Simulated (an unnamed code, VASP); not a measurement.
**Sn in VASP and in the unnamed code**

File INCAR:

```
SYSTEM = Sn
  ALGO = Fast
  EDIFF = 1E-6
  ENCUT = 520
  GGA = PS
  ISIF = 2
  ISMEAR = 0
  LASPH = .True.
  LCHARG = .False.
  LREAL = .False.
  LWAVE = .False.
  NBANDS = 21
  NELM = 100
  PREC = Accurate
  SIGMA = 0.15
```

KPOINTS

```
k-points
0
Gamma
  12 12 12
  0 0 0
```

POSCAR

```
Sn
1.0
    0.0000000000      3.1320040000      3.2456000000
    3.3591960000      0.0000000000      3.2456000000
    3.3591960000      3.1320040000      0.0000000000
Sn
2
Direct
    0.5000000000      0.5000000000      0.5000000000
    0.7500000000      0.7500000000      0.7500000000
```

Input for the unnamed code:

```yaml
crystal:
  lattice:
    - [0.0, 3.132004, 3.2456]
    - [3.359196, 0.0, 3.2456]
    - [3.359196, 3.132004, 0.0]
  atoms:
    - { symbol: Sn, position: [0.5, 0.5, 0.5] }
    - { symbol: Sn, position: [0.75, 0.75, 0.75] }
basis:
  ecutwfc: 420
kpoints:
  mp_grid: { grid: [12, 12, 12] }
hamiltonian:
  xc: pbesol
scf:
  occupations: { method: gaussian, width: 0.15 }
output:
  forces: true
  stress: true
  eigenvalues: true
  write_density: true
  write_potential: true
  elf: true
  volumetric_format: npy
```

Change from the starting cell: strain +0.0350 x Voigt [1, -1, 0, 0, 0, 0], atoms carried along.

Alike in both runs: task single point; functional PBEsol; k mesh 12 × 12 × 12; occupations gaussian, width 0.15 eV; no spin polarisation.

```csv
,VASP,unnamed code
version,VASP 6.6.1,unnamed code
potentials or method,"VASP PAW PBE potentials, release 64 (Sn_d)","scalar-relativistic, plane waves, PAW"
plane-wave cutoff (eV),520,420
valence electrons in the cell,28,28
```

VASP gave:

- gap on the k mesh at the Fermi level (eV): none
- pressure (GPa): 0.9
- traceless stress, the component that is largest in VASP (GPa): -1.10

Problem. What did the unnamed code give for the same quantities?

Solution. gap on the k mesh at the Fermi level (eV): none; pressure (GPa): 1.0; traceless stress, the component that is largest in VASP (GPa): -1.10.

VASP's potentials were made for PBE, not for PBEsol. A gap of «none» marks a metal or a gap that the smearing closes.

Time and hardware:

|  | VASP | unnamed code |
| --- | --- | --- |
| wall time | not given | 11 s |
| run on | 1 core | 1 thread |
| processor | Intel Xeon 6975P-C (Granite Rapids) | Intel Xeon 6975P-C (Granite Rapids) |
| launch command | `mpirun -np 1 vasp_std > vasp.out` | `dft run input.yaml --threads 1 --pin off --max-ram 2560MiB --backend cpu --events-out ev --progress --plain --runs-dir out` |

Each run was timed once on a shared host, so it is rough. A run may also have computed things that aren't shown. The unnamed code was a development build.
